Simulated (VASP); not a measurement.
# WS2 (Tungstenite) (P6_3/mmc) in VASP: further runs

The runs below take WS2 (Tungstenite) through single point, relaxation of cell and atoms, with LDA, PBEsol+D4, PBE+U, RPBE+D3(BJ).

Program: VASP 6.6.1. These are calculated values, not measurements. Logs are shortened: lines on timing, memory, paths and dates and some standing lists are left out, and cuts for length are marked.

## 1. The cell of the first run

Symmetry: P6_3/mmc, No. 194, hexagonal system. The conventional cell has a = 3.222 Å, b = 3.222 Å, c = 12.664 Å, α = 90.00°, β = 90.00°, γ = 120.00°. Within 3.2 Å of W (site symmetry -6m2) lie 6 S at 2.44 Å. Within 3.2 Å of S (site symmetry 3m) lie 3 W at 2.44 Å and 1 S at 3.17 Å.

## 2. Single point, LDA

INCAR

```
SYSTEM = WS2
PREC = Accurate
ENCUT = 520
EDIFF = 1E-7
ISMEAR = -1
SIGMA = 0.05
LREAL = .False.
LASPH = .True.
NELM = 60
ALGO = Normal
ISIF = 2
LWAVE = .False.
LCHARG = .True.
LELF = .True.
LVHAR = .True.
NBANDS = 35
```

KPOINTS

```
Automatic mesh
0
Gamma
  10 10 3
  0 0 0
```

POSCAR

```
WS2
1.0
    3.2218469041      0.0000000000      0.0000000000
   -1.6109234521      2.7902012661      0.0000000000
    0.0000000000      0.0000000000     12.6644925478
W S
2 4
Direct
    0.6666666667      0.3333333333      0.7500000000
    0.3333333333      0.6666666667      0.2500000000
    0.6666666667      0.3333333333      0.3750000000
    0.3333333333      0.6666666667      0.8750000000
    0.6666666667      0.3333333333      0.1250000000
    0.3333333333      0.6666666667      0.6250000000
```

Potentials or basis: VASP PAW LDA potentials, release 64 (W_sv, S).

Started as:

```sh
$ cat potpaw_LDA.64/W_sv/POTCAR potpaw_LDA.64/S/POTCAR > POTCAR
$ mpirun -np 1 vasp_std > vasp.out
```

OUTCAR:

```text
SYSTEM = WS2
   PREC = Accurate
   ENCUT = 520
   EDIFF = 1E-7
   ISMEAR = -1
   LREAL = .False.
   LASPH = .True.
   NELM = 60
   ISIF = 2

 ion  position               nearest neighbor table
   1  0.667  0.333  0.750-   4 2.44   6 2.44   4 2.44   6 2.44   4 2.44   6 2.44
   2  0.333  0.667  0.250-   3 2.44   5 2.44   3 2.44   5 2.44   3 2.44   5 2.44
   3  0.667  0.333  0.375-   2 2.44   2 2.44   2 2.44
   4  0.333  0.667  0.875-   1 2.44   1 2.44   1 2.44
   5  0.667  0.333  0.125-   2 2.44   2 2.44   2 2.44
   6  0.333  0.667  0.625-   1 2.44   1 2.44   1 2.44

  LATTYP: Found a hexagonal cell.
 ALAT       =     3.2218469041
 C/A-ratio  =     3.9308176101

  Lattice vectors:

 A1 = (   3.2218469041,   0.0000000000,   0.0000000000)
 A2 = (  -1.6109234521,   2.7902012661,   0.0000000000)
 A3 = (   0.0000000000,   0.0000000000,  12.6644925478)

Analysis of symmetry for initial positions (statically):
=====================================================================
 Subroutine PRICEL returns:
 Original cell was already a primitive cell.

 Routine SETGRP: Setting up the symmetry group for a
 hexagonal supercell.

 Subroutine GETGRP returns: Found 24 space group operations
 (whereof 12 operations were pure point group operations)
 out of a pool of 24 trial point group operations.

The static configuration has the point symmetry D_3d.
 The point group associated with its full space group is D_6h.

Analysis of symmetry for dynamics (positions and initial velocities):
=====================================================================
 Subroutine PRICEL returns:
 Original cell was already a primitive cell.

 Routine SETGRP: Setting up the symmetry group for a
 hexagonal supercell.

 Subroutine GETGRP returns: Found 24 space group operations
 (whereof 12 operations were pure point group operations)
 out of a pool of 24 trial point group operations.

The dynamic configuration has the point symmetry D_3d.
 The point group associated with its full space group is D_6h.

 Subroutine INISYM returns: Found 24 space group operations
 (whereof 12 operations are pure point group operations),
 and found     1 'primitive' translations

----------------------------------------------------------------------------------------

                                     Primitive cell

  volume of cell :     113.8487

  direct lattice vectors                    reciprocal lattice vectors
     3.221846904  0.000000000  0.000000000     0.310380980  0.179198542  0.000000000
    -1.610923452  2.790201266  0.000000000     0.000000000  0.358397085  0.000000000
     0.000000000  0.000000000 12.664492548     0.000000000  0.000000000  0.078960921

  length of vectors
     3.221846904  3.221846904 12.664492548     0.358397085  0.358397085  0.078960921

  position of ions in fractional coordinates (direct lattice)
     0.666666667  0.333333333  0.750000000
     0.333333333  0.666666667  0.250000000
     0.666666667  0.333333333  0.375000000
     0.333333333  0.666666667  0.875000000
     0.666666667  0.333333333  0.125000000
     0.333333333  0.666666667  0.625000000

  ion indices of the primitive-cell ions
   primitive index   ion index
                 1           1
                 2           2
                 3           3
                 4           4
                 5           5
                 6           6

----------------------------------------------------------------------------------------

 KPOINTS: Automatic mesh

Automatic generation of k-mesh.
 Grid dimensions read from file:
 generate k-points for:   10   10    3

 Generating k-lattice:

  Cartesian coordinates                     Fractional coordinates (reciprocal lattice)
     0.031038098  0.017919854  0.000000000     0.100000000  0.000000000  0.000000000
     0.000000000  0.035839708  0.000000000     0.000000000  0.100000000  0.000000000
     0.000000000  0.000000000  0.026320307     0.000000000  0.000000000  0.333333333

  Length of vectors
     0.035839708  0.035839708  0.026320307

  Shift w.r.t. Gamma in fractional coordinates (k-lattice)
     0.000000000  0.000000000  0.000000000

 Subroutine IBZKPT returns following result:
 ===========================================

 Found     28 irreducible k-points:

 Following reciprocal coordinates:
            Coordinates               Weight
  0.000000  0.000000  0.000000      1.000000
  0.100000  0.000000  0.000000      6.000000
  0.200000  0.000000  0.000000      6.000000
  0.300000  0.000000  0.000000      6.000000
  0.400000  0.000000  0.000000      6.000000
  0.500000  0.000000  0.000000      3.000000
[... 16 lines left out ...]
  0.300000  0.100000  0.333333     24.000000
  0.400000  0.100000  0.333333     24.000000
 [... further k-points ...]
   k-points           NKPTS =     28   k-points in BZ     NKDIM =     28   number of bands    NBANDS=     35
   number of dos      NEDOS =    301   number of ions     NIONS =      6
   total plane-waves  NPLWV =  55296
   dimension x,y,z NGX =    24 NGY =   24 NGZ =   96
   dimension x,y,z NGXF=    48 NGYF=   48 NGZF=  192
   ions per type =               2   4
   NGX,Y,Z   is equivalent  to a cutoff of  12.38, 12.38, 12.60 a.u.
   NGXF,Y,Z  is equivalent  to a cutoff of  24.77, 24.77, 25.20 a.u.
 SYSTEM =  WS2
   PREC   = accura    normal or accurate (medium, high low for compatibility)
   ISTART =      0    job   : 0-new  1-cont  2-samecut
   ICHARG =      2    charge: 1-file 2-atom 10-const
   ISPIN  =      1    spin polarized calculation?
   LNONCOLLINEAR =      F non collinear calculations
   LSORBIT =      F    spin-orbit coupling
   LASPH  =      T    aspherical Exc in radial PAW
   ENCUT  =  520.0 eV  38.22 Ry    6.18 a.u.   5.99  5.99 23.55*2*pi/ulx,y,z
   NELM   =     60;   NELMIN=  2; NELMDL= -5     # of ELM steps
   EDIFF  = 0.1E-06   stopping-criterion for ELM
   LREAL  =      F    real-space projection
   EDIFFG = 0.1E-05   stopping-criterion for IOM
   NSW    =      0    number of steps for IOM
   IBRION =     -1    ionic relax: 0-MD 1-quasi-New 2-CG
   NFREE  =      0    steps in history (QN), initial steepest desc. (CG)
   ISIF   =      2    stress and relaxation
   ISYM   =      2    0-nonsym 1-usesym 2-fastsym
   POTIM  = 0.5000    time-step for ionic-motion
   TEBEG  =    0.0;   TEEND  =   0.0 temperature during run
   PSTRESS=    0.0 pullay stress
   NELECT =      52.0000    total number of electrons
   NUPDOWN=      -1.0000    fix difference up-down
   EMIN   =  10.00;   EMAX   =-10.00  energy-range for DOS
   EFERMI =   0.00;   METHOD = LEGACY
   ISMEAR =    -1;   SIGMA  =   0.05  broadening in eV -4-tet -1-fermi 0-gaus
   EFERMI_NEDOS =   21; number of points for ismear=-14 and -15
   IALGO  =     38    algorithm
   IMIX   =      4    mixing-type and parameters
     AMIX     =   0.40;   BMIX     =  1.00
     AMIX_MAG =   1.60;   BMIX_MAG =  1.00
  volume/ion in A,a.u.               =      18.97       128.05
  Fermi-wavevector in a.u.,A,eV,Ry     =   1.260762  2.382495 21.626753  1.589522
  Thomas-Fermi vector in A             =   2.394256
   LORBIT       =      0    0 simple, 1 ext, 2 COOP (PROOUT), +10 PAW based schemes
   GGA     = CA    functional components
   LHFCALC =     F    Hartree Fock is set to
   AEXX    =    0.0000 exact exchange contribution
   IVDW    =     0    specifies the selected vdW correction
   LEPSILON=     F    determine dielectric tensor
   LRPA    =     F    only Hartree local field effects (RPA)
 non-spin polarized calculation
  energy-cutoff  :      520.00
  volume of cell :      113.85
 maximum number of plane-waves:      3101
 NGX is ok and might be reduce to    24
   NGX = 11   NGY = 11   NGZ = 47

 number of electron      52.0000012 magnetization

 Free energy of the ion-electron system (eV)
  ---------------------------------------------------
  ext. energy  EPLUGINS =         0.00000000
  ---------------------------------------------------
  free energy    TOTEN  =       -52.23324261 eV

  energy without entropy =      -52.23324194  energy(sigma->0) =      -52.23324227

 E-fermi :   6.9338     XC(G=0): -10.8918

 val. band max:        6.4529110844   @ k =   0.0000   0.0000   0.0000
 cond. band min:       7.5334311773   @ k =   0.2000   0.2000   0.0000
 fundamental gap:      1.0805200930
 Fermi energy:         6.9337905626

 k-point     1 :       0.0000    0.0000    0.0000
  band No.  band energies     occupation
      1     -67.7640      2.00000
      2     -67.7640      2.00000
      3     -32.2285      2.00000
      4     -32.2285      2.00000
      5     -32.0999      2.00000
      6     -32.0999      2.00000
[... 27 lines left out ...]
     34       8.8474      0.00000
     35      10.8049      0.00000

 k-point     2 :       0.1000    0.0000    0.0000
  band No.  band energies     occupation
      1     -67.7627      2.00000
      2     -67.7627      2.00000
      3     -32.2235      2.00000
      4     -32.2235      2.00000
      5     -32.1284      2.00000
      6     -32.1284      2.00000
[... 27 lines left out ...]
     34       8.9438      0.00000
     35      11.5170      0.00000

 k-point     3 :       0.2000    0.0000    0.0000
  band No.  band energies     occupation
      1     -67.7591      2.00000
      2     -67.7591      2.00000
      3     -32.2103      2.00000
      4     -32.2103      2.00000
      5     -32.2025      2.00000
      6     -32.2025      2.00000
[... 27 lines left out ...]
     34       9.5686      0.00000
     35      12.6481      0.00000
[... 723 lines left out ...]
 k-point    23 :       0.3000    0.1000    0.3333
  band No.  band energies     occupation
      1     -67.7522      2.00000
      2     -67.7522      2.00000
      3     -32.3307      2.00000
      4     -32.3307      2.00000
      5     -32.1848      2.00000
      6     -32.1848      2.00000
[... 27 lines left out ...]
     34      10.4547      0.00000
     35      12.2149      0.00000

 k-point    24 :       0.4000    0.1000    0.3333
  band No.  band energies     occupation
      1     -67.7498      2.00000
      2     -67.7498      2.00000
      3     -32.3771      2.00000
      4     -32.3771      2.00000
      5     -32.1851      2.00000
      6     -32.1851      2.00000
[... 27 lines left out ...]
     34      10.3252      0.00000
     35      11.2160      0.00000

 [... further k-points ...]

------------------------ aborting loop because EDIFF is reached ----------------------------------------

  FORCE on cell =-STRESS in cart. coord.  units (eV):
  Direction    XX          YY          ZZ          XY          YZ          ZX
  --------------------------------------------------------------------------------------
  -------------------------------------------------------------------------------------
  Total       -7.8877266     -7.8877266     -6.9810774      0.0000000      0.0000000      0.0000000
  in kB     -111.0028698   -111.0028698    -98.2437224      0.0000000      0.0000000      0.0000000
  external PRESSURE =    -106.7498207 kB  Pullay stress =       0.0000000 kB

 VOLUME and BASIS-vectors are now :
 -----------------------------------------------------------------------------
  energy-cutoff  :      520.00
  volume of cell :      113.85
      direct lattice vectors                 reciprocal lattice vectors
     3.221846904  0.000000000  0.000000000     0.310380980  0.179198542  0.000000000
    -1.610923452  2.790201266  0.000000000     0.000000000  0.358397085  0.000000000
     0.000000000  0.000000000 12.664492548     0.000000000  0.000000000  0.078960921

 POSITION                                       TOTAL-FORCE (eV/Angst)
 -----------------------------------------------------------------------------------
      1.61092      0.93007      9.49837         0.000000     -0.000000     -0.000000
     -0.00000      1.86013      3.16612         0.000000      0.000000     -0.000000
      1.61092      0.93007      4.74918         0.000000      0.000000     -0.948287
     -0.00000      1.86013     11.08143        -0.000000      0.000000     -0.948287
      1.61092      0.93007      1.58306         0.000000     -0.000000      0.948287
     -0.00000      1.86013      7.91531        -0.000000     -0.000000      0.948287
 -----------------------------------------------------------------------------------
    total drift:                               -0.000000      0.000000     -0.000000

  FREE ENERGIE OF THE ION-ELECTRON SYSTEM (eV)
  ---------------------------------------------------
  free  energy   TOTEN  =       -52.2332426078 eV

  energy  without entropy=      -52.2332419397  energy(sigma->0) =      -52.23324227
```

Wall time 43 s (1 thread of Intel Xeon 6975P-C (Granite Rapids), shared host); peak memory 0.24 GiB.

Results:

```
Free energy            : -52.2332 eV
Pressure               : -10.7 GPa
Largest force          : 0.948 eV/Å
Band gap on the k mesh : 1.08 eV, indirect (least direct gap 1.97 eV)
```

Forces on the atoms (eV/Å):
```
W    0.000  0.000  0.000
W    0.000  0.000  0.000
S    0.000  0.000 -0.948
S    0.000  0.000 -0.948
S    0.000  0.000  0.948
S    0.000  0.000  0.948
```

Stress tensor (GPa, compression positive):
```
-11.10   0.00   0.00
  0.00 -11.10   0.00
  0.00   0.00  -9.82
```

Levels at points of the mesh, in eV from the valence-band top:
```
           k point  band 22  band 23  band 24  band 25  band 26  band 27  band 28  band 29  band 30  band 31
(0.00, 0.00, 0.00)    -2.15    -2.15    -1.47    -1.02     0.00     2.18     2.18     2.19     2.19     2.25
(0.50, 0.00, 0.00)    -2.57    -1.90    -1.75    -1.54    -1.39     2.07     2.10     2.41     2.62     2.98
```

Caveat: spin-orbit coupling is left out, which moves the levels of the heavy elements. A k mesh can miss the band edges.

(Continued in part 2 of 2.)
